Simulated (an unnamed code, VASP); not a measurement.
# Two plane-wave programs on NaB2

```
Na B
1.0
     0.00000    3.36112    3.36112
     3.36112    0.00000    3.36112
     3.36112    3.36112    0.00000
Na B
2 4
Direct
  0.50000 0.50000 0.50000
  0.75000 0.75000 0.75000
  0.12500 0.12500 0.12500
  0.62500 0.12500 0.12500
  0.12500 0.62500 0.12500
  0.12500 0.12500 0.62500
```

Change from the starting cell: species swapped into the EuAl2 type (Fd-3m, No. 227).

Alike in both runs: task relaxation of cell and atoms; functional PBE; k mesh 4 × 4 × 4; occupations gaussian, width 0.1 eV; no spin polarisation.

```csv
,VASP,unnamed code
version,VASP 6.6.1,unnamed code
potentials or method,"VASP PAW PBE potentials, release 64 (Na_pv, B), cutoff 600 eV","scalar-relativistic, plane waves, PAW"
valence electrons in the cell,26,30
```

VASP gave:

```
gap on the k mesh at the Fermi level, each at its own relaxed structure (eV) : none
relaxed volume (Å³/atom)                                                     : 9.23
relaxed length of the cell vector where the two differ most in proportion (Å)              : 4.278
```

Question: What did the unnamed code give for the same quantities?

Answer: gap on the k mesh at the Fermi level, each at its own relaxed structure (eV): none; relaxed volume (Å³/atom): 9.21; relaxed length of the cell vector where the two differ most in proportion (Å): 4.275.

A gap of «none» marks a metal or a gap that the smearing closes. VASP's potentials hold 26 valence electrons a cell and the unnamed code's 30, so a difference there can come from the potentials and not from the codes.

The k mesh is coarse, so the values compare programs but aren't converged. Noted on VASP's run: the volume moved by over 15 %.

Time and hardware:

- unnamed code: 4.5 s of wall time on 1 thread of an Arm Neoverse V2, started by `dft run input.yaml --threads 1 --pin off --max-ram 2560MiB --backend cpu --events-out ev --progress --plain --runs-dir out`.

Each time is that of a single run on a shared host, so it is rough. The unnamed code's time covers its whole relaxation, of 5 steps. The unnamed code was a development build. These times show the scale of the cost.
